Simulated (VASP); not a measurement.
# Cd4Si5P8 (a cell with a defect) in VASP: further runs

Cd4Si5P8 (a cell with a defect) is run at these levels: PBEsol; tasks: single point.

Program: VASP 6.6.1. These are calculated values, not measurements. Logs are shortened: lines on timing, memory, paths and dates and some standing lists are left out, and cuts for length are marked.

## 1. The cell of the first run

The cell holds a defect, 17 atoms: a = 5.645 Å, b = 5.645 Å, c = 10.501 Å, α = 90.00°, β = 90.00°, γ = 90.00°.

## 2. Single point, PBEsol

The input, INCAR:

```
SYSTEM = Cd4Si5P8
  ALGO = Normal
  EDIFF = 1E-6
  ENCUT = 520
  GGA = PS
  ISIF = 2
  ISMEAR = -1
  LASPH = .TRUE.
  LCHARG = .FALSE.
  LREAL = Auto
  LWAVE = .FALSE.
  NBANDS = 68
  NELM = 100
  PREC = Accurate
  SIGMA = 0.05
```

The input, KPOINTS:

```
k-points
0
G
  1 1 2
  0 0 0
```

The input, POSCAR:

```
Cd4Si5P8
1.0
    5.6447280000     -0.0000310000     -0.0000140000
   -0.0000310000      5.6447280000     -0.0000140000
   -0.0000250000     -0.0000250000     10.5006290000
Cd Si P
4 5 8
Direct
    0.9815110000      0.0303850000      0.0028990000
    0.0162090000      0.4969770000      0.2583700000
    0.5193760000      0.9831630000      0.7486470000
    0.4667570000      0.5368360000      0.5038430000
    0.9954060000      0.0053940000      0.4956890000
    0.5050750000      0.9997300000      0.2454960000
    0.5185210000      0.5176290000      0.9907670000
    0.9843470000      0.4642960000      0.7520640000
    0.9018310000      0.6633370000      0.3705780000
    0.2567340000      0.2404530000      0.1216170000
    0.2032180000      0.2671220000      0.6270160000
    0.7048110000      0.7377490000      0.1068650000
    0.7391270000      0.2117050000      0.3988450000
    0.2593390000      0.7684670000      0.3831860000
    0.2325270000      0.6966610000      0.8669910000
    0.7677510000      0.7274300000      0.6059900000
    0.7450400000      0.2825600000      0.8757740000
```

Potentials or basis: VASP PAW PBE potentials, release 64 (Cd, Si, P).

Started as:

```bash
cat potpaw_PBE.64/Cd/POTCAR potpaw_PBE.64/Si/POTCAR potpaw_PBE.64/P/POTCAR > POTCAR
mpirun -np 1 vasp_std > vasp.out
```

OUTCAR:

```text
SYSTEM = Cd4Si5P8
   EDIFF = 1E-6
   ENCUT = 520
   GGA = PS
   ISIF = 2
   ISMEAR = -1
   LASPH = .TRUE.
   LREAL = Auto
   NELM = 100
   PREC = Accurate

 ion  position               nearest neighbor table
   1  0.982  0.030  0.003-  10 2.32  17 2.36  12 2.52  15 2.76   3 3.74   2 3.76
   2  0.016  0.497  0.258-   9 1.64  14 2.44  10 2.45  13 2.69  12 2.73   4 3.63   1 3.76
   3  0.519  0.983  0.749-  17 2.50  16 2.51  15 2.60  11 2.72   4 3.61   1 3.74
   4  0.467  0.537  0.504-  14 2.16  16 2.28  11 2.49  13 2.64   9 2.92   3 3.61   2 3.63
   5  0.995  0.005  0.496-  13 2.12  14 2.32  16 2.34  11 2.34   9 2.39
   6  0.505  1.000  0.245-  10 2.35  12 2.36  14 2.39  13 2.40
   7  0.519  0.518  0.991-  12 2.03  17 2.20  15 2.31  10 2.55
   8  0.984  0.464  0.752-  11 2.12  17 2.14  15 2.27  16 2.46
   9  0.902  0.663  0.371-   2 1.64  14 2.11   5 2.39  16 2.61  13 2.73   4 2.92  12 3.01
  10  0.257  0.240  0.122-   1 2.32   6 2.35   2 2.45   7 2.55
  11  0.203  0.267  0.627-   8 2.12   5 2.34   4 2.49   3 2.72
  12  0.705  0.738  0.107-   7 2.03   6 2.36   1 2.52   2 2.73   9 3.01
  13  0.739  0.212  0.399-   5 2.12   6 2.40   4 2.64   2 2.69   9 2.73
  14  0.259  0.768  0.383-   9 2.11   4 2.16   5 2.32   6 2.39   2 2.44
  15  0.233  0.697  0.867-   8 2.27   7 2.31   3 2.60   1 2.76
  16  0.768  0.727  0.606-   4 2.28   5 2.34   8 2.46   3 2.51   9 2.61
  17  0.745  0.283  0.876-   8 2.14   7 2.20   1 2.36   3 2.50

 -----------------------------------------------------------------------------
|                                                                             |
|           W    W    AA    RRRRR   N    N  II  N    N   GGGG   !!!           |
|           W    W   A  A   R    R  NN   N  II  NN   N  G    G  !!!           |
|           W    W  A    A  R    R  N N  N  II  N N  N  G       !!!           |
|           W WW W  AAAAAA  RRRRR   N  N N  II  N  N N  G  GGG   !            |
|           WW  WW  A    A  R   R   N   NN  II  N   NN  G    G                |
|           W    W  A    A  R    R  N    N  II  N    N   GGGG   !!!           |
|                                                                             |
|     The distance between some ions is very small. Please check the          |
|     nearest-neighbor list in the OUTCAR file.                               |
|     I HOPE YOU KNOW WHAT YOU ARE DOING!                                     |
|                                                                             |
 -----------------------------------------------------------------------------

  LATTYP: Found a base centered orthorhombic cell.
 ALAT       =     7.9828070529
 B/A-ratio  =     1.0000109838
 C/A-ratio  =     1.3154055873

  Lattice vectors:

 A1 = (  -5.6447280000,   0.0000310000,   0.0000140000)
 A2 = (   0.0000310000,  -5.6447280000,   0.0000140000)
 A3 = (  -0.0000250000,  -0.0000250000,  10.5006290000)

Analysis of symmetry for initial positions (statically):
=====================================================================
 Subroutine PRICEL returns:
 Original cell was already a primitive cell.

 Routine SETGRP: Setting up the symmetry group for a
 base centered orthorhombic supercell.

 Subroutine GETGRP returns: Found  1 space group operations
 (whereof  1 operations were pure point group operations)
 out of a pool of  8 trial point group operations.

The static configuration has the point symmetry C_1 .

Analysis of symmetry for dynamics (positions and initial velocities):
=====================================================================
 Subroutine PRICEL returns:
 Original cell was already a primitive cell.

 Routine SETGRP: Setting up the symmetry group for a
 base centered orthorhombic supercell.

 Subroutine GETGRP returns: Found  1 space group operations
 (whereof  1 operations were pure point group operations)
 out of a pool of  8 trial point group operations.

The dynamic configuration has the point symmetry C_1 .

 Subroutine INISYM returns: Found  1 space group operations
 (whereof  1 operations are pure point group operations),
 and found     1 'primitive' translations

----------------------------------------------------------------------------------------

                                     Primitive cell

  volume of cell :     334.5811

  direct lattice vectors                    reciprocal lattice vectors
     5.644728000 -0.000031000 -0.000014000     0.177156455  0.000000973  0.000000422
    -0.000031000  5.644728000 -0.000014000     0.000000973  0.177156455  0.000000422
    -0.000025000 -0.000025000 10.500629000     0.000000236  0.000000236  0.095232390

  length of vectors
     5.644728000  5.644728000 10.500629000     0.177156455  0.177156455  0.095232390

  position of ions in fractional coordinates (direct lattice)
     0.981511000  0.030385000  0.002899000
     0.016209000  0.496977000  0.258370000
     0.519376000  0.983163000  0.748647000
     0.466757000  0.536836000  0.503843000
     0.995406000  0.005394000  0.495689000
     0.505075000  0.999730000  0.245496000
[... 9 lines left out ...]
     0.767751000  0.727430000  0.605990000
     0.745040000  0.282560000  0.875774000

  ion indices of the primitive-cell ions
   primitive index   ion index
                 1           1
                 2           2
                 3           3
                 4           4
                 5           5
                 6           6
[... 9 lines left out ...]
                16          16
                17          17

----------------------------------------------------------------------------------------

 KPOINTS: k-points

Automatic generation of k-mesh.
 Grid dimensions read from file:
 generate k-points for:    1    1    2

 Generating k-lattice:

  Cartesian coordinates                     Fractional coordinates (reciprocal lattice)
     0.177156455  0.000000973  0.000000422     1.000000000 -0.000000000 -0.000000000
     0.000000973  0.177156455  0.000000422    -0.000000000  1.000000000 -0.000000000
     0.000000118  0.000000118  0.047616195    -0.000000000 -0.000000000  0.500000000

  Length of vectors
     0.177156455  0.177156455  0.047616195

  Shift w.r.t. Gamma in fractional coordinates (k-lattice)
     0.000000000  0.000000000  0.000000000

 Subroutine IBZKPT returns following result:
 ===========================================

 Found      2 irreducible k-points:

 Following reciprocal coordinates:
            Coordinates               Weight
  0.000000  0.000000  0.000000      1.000000
  0.000000  0.000000  0.500000      1.000000
   k-points           NKPTS =      2   k-points in BZ     NKDIM =      2   number of bands    NBANDS=     68
   number of dos      NEDOS =    301   number of ions     NIONS =     17
   total plane-waves  NPLWV = 141120
   dimension x,y,z NGX =    42 NGY =   42 NGZ =   80
   dimension x,y,z NGXF=    84 NGYF=   84 NGZF=  160
   ions per type =               4   5   8
   NGX,Y,Z   is equivalent  to a cutoff of  12.37, 12.37, 12.67 a.u.
   NGXF,Y,Z  is equivalent  to a cutoff of  24.74, 24.74, 25.33 a.u.
 SYSTEM =  Cd4Si5P8
   PREC   = accura    normal or accurate (medium, high low for compatibility)
   ISTART =      0    job   : 0-new  1-cont  2-samecut
   ICHARG =      2    charge: 1-file 2-atom 10-const
   ISPIN  =      1    spin polarized calculation?
   LNONCOLLINEAR =      F non collinear calculations
   LSORBIT =      F    spin-orbit coupling
   LASPH  =      T    aspherical Exc in radial PAW
   ENCUT  =  520.0 eV  38.22 Ry    6.18 a.u.  10.50 10.50 19.52*2*pi/ulx,y,z
   NELM   =    100;   NELMIN=  2; NELMDL= -5     # of ELM steps
   EDIFF  = 0.1E-05   stopping-criterion for ELM
   LREAL  =      T    real-space projection
   EDIFFG = 0.1E-04   stopping-criterion for IOM
   NSW    =      0    number of steps for IOM
   IBRION =     -1    ionic relax: 0-MD 1-quasi-New 2-CG
   NFREE  =      0    steps in history (QN), initial steepest desc. (CG)
   ISIF   =      2    stress and relaxation
   ISYM   =      2    0-nonsym 1-usesym 2-fastsym
   POTIM  = 0.5000    time-step for ionic-motion
   TEBEG  =    0.0;   TEEND  =   0.0 temperature during run
   PSTRESS=    0.0 pullay stress
   NELECT =     108.0000    total number of electrons
   NUPDOWN=      -1.0000    fix difference up-down
   EMIN   =  10.00;   EMAX   =-10.00  energy-range for DOS
   EFERMI =   0.00;   METHOD = LEGACY
   ISMEAR =    -1;   SIGMA  =   0.05  broadening in eV -4-tet -1-fermi 0-gaus
   EFERMI_NEDOS =   21; number of points for ismear=-14 and -15
   IALGO  =     38    algorithm
   IMIX   =      4    mixing-type and parameters
     AMIX     =   0.40;   BMIX     =  1.00
     AMIX_MAG =   1.60;   BMIX_MAG =  1.00
  volume/ion in A,a.u.               =      19.68       132.82
  Fermi-wavevector in a.u.,A,eV,Ry     =   1.123007  2.122175 17.158903  1.261144
  Thomas-Fermi vector in A             =   2.259670
   LORBIT       =      0    0 simple, 1 ext, 2 COOP (PROOUT), +10 PAW based schemes
   GGA     = PS    functional components
   LHFCALC =     F    Hartree Fock is set to
   AEXX    =    0.0000 exact exchange contribution
   IVDW    =     0    specifies the selected vdW correction
   LEPSILON=     F    determine dielectric tensor
   LRPA    =     F    only Hartree local field effects (RPA)
 non-spin polarized calculation
  energy-cutoff  :      520.00
  volume of cell :      334.58
 maximum number of plane-waves:      9067
 NGX is ok and might be reduce to    42

 number of electron     108.0000001 magnetization

 Free energy of the ion-electron system (eV)
  ---------------------------------------------------
  ext. energy  EPLUGINS =         0.00000000
  ---------------------------------------------------
  free energy    TOTEN  =       -66.56163054 eV

  energy without entropy =      -66.52484172  energy(sigma->0) =      -66.54323613

 E-fermi :   5.3513     XC(G=0): -10.0787

 val. band max:        5.2379089518   @ k =   0.0000   0.0000   0.5000
 cond. band min:       5.4681957131   @ k =   0.0000   0.0000   0.5000
 fundamental gap:      0.2302867613
 Fermi energy:         5.3512623073

 k-point     1 :       0.0000    0.0000    0.0000
  band No.  band energies     occupation
      1      -9.3553      2.00000
      2      -8.2059      2.00000
      3      -7.9828      2.00000
      4      -7.4678      2.00000
      5      -7.2190      2.00000
      6      -6.9918      2.00000
[... 58 lines left out ...]
     65       8.0607      0.00000
     66       8.2170      0.00000

 k-point     2 :       0.0000    0.0000    0.5000
  band No.  band energies     occupation
      1      -9.3473      2.00000
      2      -8.2308      2.00000
      3      -7.9622      2.00000
      4      -7.6338      2.00000
      5      -7.1767      2.00000
      6      -6.5958      2.00000
[... 58 lines left out ...]
     65       7.9758      0.00000
     66       8.0603      0.00000
 [bands above 66 left out]

------------------------ aborting loop because EDIFF is reached ----------------------------------------

  FORCE on cell =-STRESS in cart. coord.  units (eV):
  Direction    XX          YY          ZZ          XY          YZ          ZX
  --------------------------------------------------------------------------------------
  -------------------------------------------------------------------------------------
  Total       34.3185126     37.5010646     24.5682061    -10.6786031     25.5938376     -7.7890093
  in kB      164.3378820    179.5778740    117.6474923    -51.1356372    122.5588388    -37.2985073
  external PRESSURE =     153.8544161 kB  Pullay stress =       0.0000000 kB

 VOLUME and BASIS-vectors are now :
 -----------------------------------------------------------------------------
  energy-cutoff  :      520.00
  volume of cell :      334.58
      direct lattice vectors                 reciprocal lattice vectors
     5.644728000 -0.000031000 -0.000014000     0.177156455  0.000000973  0.000000422
    -0.000031000  5.644728000 -0.000014000     0.000000973  0.177156455  0.000000422
    -0.000025000 -0.000025000 10.500629000     0.000000236  0.000000236  0.095232390

 POSITION                                       TOTAL-FORCE (eV/Angst)
 -----------------------------------------------------------------------------------
      5.54036      0.17148      0.03043         0.107177     -2.040028     -0.575116
      0.09147      2.80529      2.71304        11.795023    -19.183403    -24.472694
      2.93169      5.54965      7.86124        -0.972774      0.208023     -0.229899
      2.63469      3.03027      5.29065         0.741997     -3.572774      0.889345
      5.61878      0.03040      5.20503         0.641685      0.366182      1.457166
      2.85097      5.64318      2.57784        -0.350428      0.234073      0.681551
[... 9 lines left out ...]
      4.33371      4.10611      6.36326         3.416444      0.530893      1.992987
      4.20552      1.59493      9.19616        -1.257046      0.137786      0.072078
 -----------------------------------------------------------------------------------
    total drift:                                0.004100     -0.003704      0.007388

  FREE ENERGIE OF THE ION-ELECTRON SYSTEM (eV)
  ---------------------------------------------------
  free  energy   TOTEN  =       -66.5616305445 eV

  energy  without entropy=      -66.5248417248  energy(sigma->0) =      -66.54323613
```

Run time: 98 s. Hardware: 1 thread of Intel Xeon 8481C, shared host; peak memory 0.35 GiB.

Results:

```
Free energy            : -66.5616 eV
Pressure               : 15.4 GPa
Largest force          : 33.648 eV/Å
Band gap on the k mesh : 0.23 eV
```

Forces on the atoms (eV/Å):
```
Cd    0.107  -2.040  -0.575
Cd   11.795 -19.183 -24.473
Cd   -0.973   0.208  -0.230
Cd    0.742  -3.573   0.889
Si    0.642   0.366   1.457
Si   -0.350   0.234   0.682
Si   -3.356  -2.070  -1.242
Si   -0.044   2.684  -0.499
Si  -15.880  17.208  24.164
P     3.587   0.644   0.401
P     0.515  -2.346  -1.036
P     1.208   1.969   1.896
P    -1.816   1.236  -1.986
P     1.351   3.938  -2.122
P     0.312   0.056   0.608
P     3.416   0.531   1.993
P    -1.257   0.138   0.072
```

Levels at points of the mesh, in eV from the valence-band top:
```csv
k point,band 52,band 53,band 54,band 55,band 56,band 57
"(0.00, 0.00, 0.00)",-0.77,-0.44,-0.12,0.32,0.62,0.87
"(0.00, 0.00, 0.50)",-1.09,-0.55,0.00,0.23,1.09,1.22
```

Caveat: the k points lie up to 1.11 Å⁻¹ apart, too coarse for converged energies, forces and pressures; atoms lie so close that the PAW spheres overlap strongly, which falsifies energies and pressures; the PAW data sets were made with another functional, which shifts forces and pressure a little.

[end of part 1 of 2]

The gap in the log of VASP goes by the Fermi energy; the results here count the filled bands.